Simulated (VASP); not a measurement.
# Sr3Hf (Fm-3m) in VASP: a series of runs

The runs below take Sr3Hf through single point, relaxation of cell and atoms, with PBE.

Everything below comes from runs of VASP 6.6.1. Logs are shortened: lines on timing, memory, paths and dates and some standing lists are left out, and cuts for length are marked.

### 1 The cell of the first run

The structure is cubic, space group Fm-3m (No. 225). Conventional cell: a = 8.645 Å, b = 8.645 Å, c = 8.645 Å, α = 90.00°, β = 90.00°, γ = 90.00°. Within 4.9 Å of Sr (site symmetry -43m) lie 10 Sr at 3.74 to 4.32 Å and 4 Hf at 3.74 Å. Sr (site symmetry m-3m) has 8 Sr at 3.74 Å and 6 Hf at 4.32 Å within 4.9 Å. Within 4.9 Å of Hf (site symmetry m-3m) lie 14 Sr at 3.74 to 4.32 Å.

### 2 Single point, PBE

INCAR

```
SYSTEM = Sr3Hf
  ALGO = Fast
  EDIFF = 1E-6
  ENCUT = 520
  GGA = PE
  ISIF = 2
  ISMEAR = 0
  LASPH = .True.
  LCHARG = .False.
  LREAL = .False.
  LWAVE = .False.
  NBANDS = 28
  NELM = 100
  PREC = Accurate
  SIGMA = 0.1
```

KPOINTS

```
k-points
0
Gamma
  10 10 10
  0 0 0
```

POSCAR

```
Sr3Hf
1.0
    0.0000000000      4.3226915207      4.3226915207
    4.3226915207      0.0000000000      4.3226915207
    4.3226915207      4.3226915207      0.0000000000
Sr Hf
3 1
Direct
    0.7500000000      0.7500000000      0.7500000000
    0.5000000000      0.5000000000      0.5000000000
    0.2500000000      0.2500000000      0.2500000000
    0.0000000000      0.0000000000      0.0000000000
```

Potentials or basis: VASP PAW PBE potentials, release 64 (Sr_sv, Hf_pv).

Launch:

```console
$ cat potpaw_PBE.64/Sr_sv/POTCAR potpaw_PBE.64/Hf_pv/POTCAR > POTCAR
$ mpirun -np 1 vasp_std > vasp.out
```

OUTCAR:

```text
SYSTEM = Sr3Hf
   EDIFF = 1E-6
   ENCUT = 520
   GGA = PE
   ISIF = 2
   ISMEAR = 0
   LASPH = .True.
   LREAL = .False.
   NELM = 100
   PREC = Accurate

 ion  position               nearest neighbor table
   1  0.750  0.750  0.750-   2 3.74   2 3.74   2 3.74   4 3.74   4 3.74   4 3.74   4 3.74   2 3.74
                             3 4.32   3 4.32   3 4.32   3 4.32   3 4.32   3 4.32
   2  0.500  0.500  0.500-   3 3.74   3 3.74   3 3.74   1 3.74   1 3.74   1 3.74   3 3.74   1 3.74
                             4 4.32   4 4.32   4 4.32   4 4.32   4 4.32   4 4.32
   3  0.250  0.250  0.250-   4 3.74   4 3.74   4 3.74   2 3.74   2 3.74   2 3.74   4 3.74   2 3.74
                             1 4.32   1 4.32   1 4.32   1 4.32   1 4.32   1 4.32
   4  0.000  0.000  0.000-   1 3.74   1 3.74   1 3.74   3 3.74   3 3.74   3 3.74   3 3.74   1 3.74
                             2 4.32   2 4.32   2 4.32   2 4.32   2 4.32   2 4.32

  LATTYP: Found a face centered cubic cell.
 ALAT       =     8.6453830414

  Lattice vectors:

 A1 = (   0.0000000000,   4.3226915207,   4.3226915207)
 A2 = (   4.3226915207,   0.0000000000,   4.3226915207)
 A3 = (   4.3226915207,   4.3226915207,   0.0000000000)

Analysis of symmetry for initial positions (statically):
=====================================================================
 Subroutine PRICEL returns:
 Original cell was already a primitive cell.

 Routine SETGRP: Setting up the symmetry group for a
 face centered cubic supercell.

 Subroutine GETGRP returns: Found 48 space group operations
 (whereof 48 operations were pure point group operations)
 out of a pool of 48 trial point group operations.

The static configuration has the point symmetry O_h .

Analysis of symmetry for dynamics (positions and initial velocities):
=====================================================================
 Subroutine PRICEL returns:
 Original cell was already a primitive cell.

 Routine SETGRP: Setting up the symmetry group for a
 face centered cubic supercell.

 Subroutine GETGRP returns: Found 48 space group operations
 (whereof 48 operations were pure point group operations)
 out of a pool of 48 trial point group operations.

The dynamic configuration has the point symmetry O_h .

 Subroutine INISYM returns: Found 48 space group operations
 (whereof 48 operations are pure point group operations),
 and found     1 'primitive' translations

----------------------------------------------------------------------------------------

                                     Primitive cell

  volume of cell :     161.5447

  direct lattice vectors                    reciprocal lattice vectors
     0.000000000  4.322691521  4.322691521    -0.115668675  0.115668675  0.115668675
     4.322691521  0.000000000  4.322691521     0.115668675 -0.115668675  0.115668675
     4.322691521  4.322691521  0.000000000     0.115668675  0.115668675 -0.115668675

  length of vectors
     6.113208975  6.113208975  6.113208975     0.200344022  0.200344022  0.200344022

  position of ions in fractional coordinates (direct lattice)
     0.750000000  0.750000000  0.750000000
     0.500000000  0.500000000  0.500000000
     0.250000000  0.250000000  0.250000000
     0.000000000  0.000000000  0.000000000

  ion indices of the primitive-cell ions
   primitive index   ion index
                 1           1
                 2           2
                 3           3
                 4           4

----------------------------------------------------------------------------------------

 KPOINTS: k-points

Automatic generation of k-mesh.
 Grid dimensions read from file:
 generate k-points for:   10   10   10

 Generating k-lattice:

  Cartesian coordinates                     Fractional coordinates (reciprocal lattice)
    -0.011566867  0.011566867  0.011566867     0.100000000  0.000000000  0.000000000
     0.011566867 -0.011566867  0.011566867     0.000000000  0.100000000  0.000000000
     0.011566867  0.011566867 -0.011566867     0.000000000  0.000000000  0.100000000

  Length of vectors
     0.020034402  0.020034402  0.020034402

  Shift w.r.t. Gamma in fractional coordinates (k-lattice)
     0.000000000  0.000000000  0.000000000

 Subroutine IBZKPT returns following result:
 ===========================================

 Found     47 irreducible k-points:

 Following reciprocal coordinates:
            Coordinates               Weight
  0.000000  0.000000  0.000000      1.000000
  0.100000  0.000000  0.000000      8.000000
  0.200000  0.000000  0.000000      8.000000
  0.300000  0.000000  0.000000      8.000000
  0.400000  0.000000  0.000000      8.000000
  0.500000  0.000000  0.000000      4.000000
[... 16 lines left out ...]
  0.300000  0.300000  0.000000      6.000000
  0.400000  0.300000  0.000000     24.000000
 [... further k-points ...]
   k-points           NKPTS =     47   k-points in BZ     NKDIM =     47   number of bands    NBANDS=     28
   number of dos      NEDOS =    301   number of ions     NIONS =      4
   total plane-waves  NPLWV = 110592
   dimension x,y,z NGX =    48 NGY =   48 NGZ =   48
   dimension x,y,z NGXF=    96 NGYF=   96 NGZF=   96
   ions per type =               3   1
   NGX,Y,Z   is equivalent  to a cutoff of  13.05, 13.05, 13.05 a.u.
   NGXF,Y,Z  is equivalent  to a cutoff of  26.11, 26.11, 26.11 a.u.
 SYSTEM =  Sr3Hf
   PREC   = accura    normal or accurate (medium, high low for compatibility)
   ISTART =      0    job   : 0-new  1-cont  2-samecut
   ICHARG =      2    charge: 1-file 2-atom 10-const
   ISPIN  =      1    spin polarized calculation?
   LNONCOLLINEAR =      F non collinear calculations
   LSORBIT =      F    spin-orbit coupling
   LASPH  =      T    aspherical Exc in radial PAW
   ENCUT  =  520.0 eV  38.22 Ry    6.18 a.u.  11.37 11.37 11.37*2*pi/ulx,y,z
   NELM   =    100;   NELMIN=  2; NELMDL= -5     # of ELM steps
   EDIFF  = 0.1E-05   stopping-criterion for ELM
   LREAL  =      F    real-space projection
   EDIFFG = 0.1E-04   stopping-criterion for IOM
   NSW    =      0    number of steps for IOM
   IBRION =     -1    ionic relax: 0-MD 1-quasi-New 2-CG
   NFREE  =      0    steps in history (QN), initial steepest desc. (CG)
   ISIF   =      2    stress and relaxation
   ISYM   =      2    0-nonsym 1-usesym 2-fastsym
   POTIM  = 0.5000    time-step for ionic-motion
   TEBEG  =    0.0;   TEEND  =   0.0 temperature during run
   PSTRESS=    0.0 pullay stress
   NELECT =      40.0000    total number of electrons
   NUPDOWN=      -1.0000    fix difference up-down
   EMIN   =  10.00;   EMAX   =-10.00  energy-range for DOS
   EFERMI =   0.00;   METHOD = LEGACY
   ISMEAR =     0;   SIGMA  =   0.10  broadening in eV -4-tet -1-fermi 0-gaus
   EFERMI_NEDOS =   21; number of points for ismear=-14 and -15
   IALGO  =     68    algorithm
   IMIX   =      4    mixing-type and parameters
     AMIX     =   0.40;   BMIX     =  1.00
     AMIX_MAG =   1.60;   BMIX_MAG =  1.00
  volume/ion in A,a.u.               =      40.39       272.54
  Fermi-wavevector in a.u.,A,eV,Ry     =   1.028010  1.942657 14.378693  1.056804
  Thomas-Fermi vector in A             =   2.161984
   LORBIT       =      0    0 simple, 1 ext, 2 COOP (PROOUT), +10 PAW based schemes
   GGA     = PE    functional components
   LHFCALC =     F    Hartree Fock is set to
   AEXX    =    0.0000 exact exchange contribution
   IVDW    =     0    specifies the selected vdW correction
   LEPSILON=     F    determine dielectric tensor
   LRPA    =     F    only Hartree local field effects (RPA)
 non-spin polarized calculation
 RMM-DIIS sequential band-by-band and
 Gauss-broadening in eV      SIGMA  =   0.10
  energy-cutoff  :      520.00
  volume of cell :      161.54
 maximum number of plane-waves:      4377
 NGX is ok and might be reduce to    48

 number of electron      40.0000000 magnetization

 Free energy of the ion-electron system (eV)
  ---------------------------------------------------
  ext. energy  EPLUGINS =         0.00000000
  ---------------------------------------------------
  free energy    TOTEN  =       -12.31020038 eV

  energy without entropy =      -12.26664706  energy(sigma->0) =      -12.28842372

 E-fermi :   2.4604     XC(G=0):  -8.4546

 val. band max:        2.4597956008   @ k =  -0.1000   0.1000   0.0000
 cond. band min:       2.4621369185   @ k =   0.5000   0.4000   0.1000
 fundamental gap:      0.0023413177
 Fermi energy:         2.4604466597

 k-point     1 :       0.0000    0.0000    0.0000
  band No.  band energies     occupation
      1     -33.6681      2.00000
      2     -33.3569      2.00000
      3     -33.3486      2.00000
      4     -29.3742      2.00000
      5     -29.3742      2.00000
      6     -29.3742      2.00000
[... 20 lines left out ...]
     27       4.6951      0.00000
     28       5.0581      0.00000

 k-point     2 :       0.1000    0.0000    0.0000
  band No.  band energies     occupation
      1     -33.6678      2.00000
      2     -33.3570      2.00000
      3     -33.3489      2.00000
      4     -29.3742      2.00000
      5     -29.3742      2.00000
      6     -29.3742      2.00000
[... 20 lines left out ...]
     27       4.7261      0.00000
     28       5.3629      0.00000

 k-point     3 :       0.2000    0.0000    0.0000
  band No.  band energies     occupation
      1     -33.6670      2.00000
      2     -33.3569      2.00000
      3     -33.3498      2.00000
      4     -29.3742      2.00000
      5     -29.3742      2.00000
      6     -29.3741      2.00000
[... 20 lines left out ...]
     27       4.7625      0.00000
     28       5.5885      0.00000

 k-point     4 :       0.3000    0.0000    0.0000
  band No.  band energies     occupation
      1     -33.6660      2.00000
      2     -33.3566      2.00000
      3     -33.3512      2.00000
      4     -29.3742      2.00000
      5     -29.3742      2.00000
      6     -29.3740      2.00000
[... 578 lines left out ...]
     27       4.7798      0.00000
     28       4.9723      0.00000

 k-point    23 :       0.3000    0.3000    0.0000
  band No.  band energies     occupation
      1     -33.6653      2.00000
      2     -33.3572      2.00000
      3     -33.3513      2.00000
      4     -29.3743      2.00000
      5     -29.3743      2.00000
      6     -29.3740      2.00000
[... 20 lines left out ...]
     27       4.6356      0.00000
     28       4.7828      0.00000

 k-point    24 :       0.4000    0.3000    0.0000
  band No.  band energies     occupation
      1     -33.6646      2.00000
      2     -33.3571      2.00000
      3     -33.3522      2.00000
      4     -29.3743      2.00000
      5     -29.3743      2.00000
      6     -29.3739      2.00000
[... 20 lines left out ...]
     27       4.7157      0.00000
     28       5.2914      0.00000

 [... further k-points ...]
[... 5 lines left out ...]
  --------------------------------------------------------------------------------------
  -------------------------------------------------------------------------------------
  Total       -0.0360452     -0.0360452     -0.0360452     -0.0000000      0.0000000     -0.0000000
  in kB       -0.3574908     -0.3574908     -0.3574908     -0.0000000      0.0000000     -0.0000000
  external PRESSURE =      -0.3574908 kB  Pullay stress =       0.0000000 kB

 VOLUME and BASIS-vectors are now :
 -----------------------------------------------------------------------------
  energy-cutoff  :      520.00
  volume of cell :      161.54
      direct lattice vectors                 reciprocal lattice vectors
     0.000000000  4.322691521  4.322691521    -0.115668675  0.115668675  0.115668675
     4.322691521  0.000000000  4.322691521     0.115668675 -0.115668675  0.115668675
     4.322691521  4.322691521  0.000000000     0.115668675  0.115668675 -0.115668675

 POSITION                                       TOTAL-FORCE (eV/Angst)
 -----------------------------------------------------------------------------------
      6.48404      6.48404      6.48404         0.000000      0.000000      0.000000
      4.32269      4.32269      4.32269         0.000000     -0.000000     -0.000000
      2.16135      2.16135      2.16135        -0.000000     -0.000000     -0.000000
      0.00000      0.00000      0.00000         0.000000     -0.000000     -0.000000
 -----------------------------------------------------------------------------------
    total drift:                               -0.000000     -0.000000     -0.000000

  FREE ENERGIE OF THE ION-ELECTRON SYSTEM (eV)
  ---------------------------------------------------
  free  energy   TOTEN  =       -12.3102003811 eV

  energy  without entropy=      -12.2666470598  energy(sigma->0) =      -12.28842372
```

Run time: 6.6 min. Hardware: 1 thread of Intel Xeon Platinum 8488C (Sapphire Rapids), shared host; peak memory 0.44 GiB.

What came out:

- Free energy: -12.3102 eV
- Pressure: 0.0 GPa
- Band gap on the k mesh: zero (bands 20 and 21 overlap by 0.29 eV)

Caveat: spin-orbit coupling is left out, which moves the levels of the heavy elements.

[end of part 1 of 2]
